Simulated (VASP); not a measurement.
Crystal: Na2Bi.

```
Na Bi
1.0
     5.37264    0.00000    0.00000
    -2.68632    4.65284    0.00000
     0.00000    0.00000    3.39521
Na Bi
2 1
Direct
  0.33333 0.66667 0.50000
  0.66667 0.33333 0.50000
  0.00000 0.00000 0.00000
```

```yaml
Program: VASP 6.6.1
Task: relaxation of cell and atoms
Functional: PBE
Potentials_or_basis: VASP PAW PBE potentials, release 64 (Na_pv, Bi_d)
Cutoff: 500 eV
k_mesh: 12 × 12 × 14
Occupations: gaussian, width 0.1 eV
Spin: no spin polarisation
```

At the start: pressure 0.2 GPa; volume 28.29 Å³/atom.

Question: Where does the relaxation end?

Answer: Over 6 steps the energy falls by 3.7 meV/atom and the volume is 28.35 Å³/atom (+0.2 %); space group P6/mmm (No. 191, to 0.1 Å) before and after.

The path:
| step | energy change (eV) | largest force (eV/Å) | pressure (GPa) | volume (Å³) |
| --- | --- | --- | --- | --- |
| 1 | 0.0000 | 0.0000 | 0.19 | 84.87 |
| 2 | -0.0071 | 0.0000 | 0.03 | 85.28 |
| 3 | -0.0099 | 0.0000 | -0.28 | 86.07 |
| 4 | -0.0105 | 0.0000 | -0.19 | 85.82 |
| 5 | -0.0110 | 0.0000 | -0.07 | 85.30 |
| 6 | -0.0111 | 0.0000 | -0.01 | 85.04 |

Final structure:
```
Na Bi
1.0
     5.30763    0.00000    0.00000
    -2.65382    4.59654    0.00000
     0.00000    0.00000    3.48567
Na Bi
2 1
Cartesian
  0.0000 3.0644 1.7428
  2.6538 1.5322 1.7428
  0.0000 0.0000 0.0000
```

The PBE cell relaxation behind this (3 atoms in its input) needed 12 min (wall time) on one MPI rank of virtual AMD Turin. Command: `mpirun -np 1 vasp_std > vasp.out`. The host was shared with other jobs, which can slow a run.
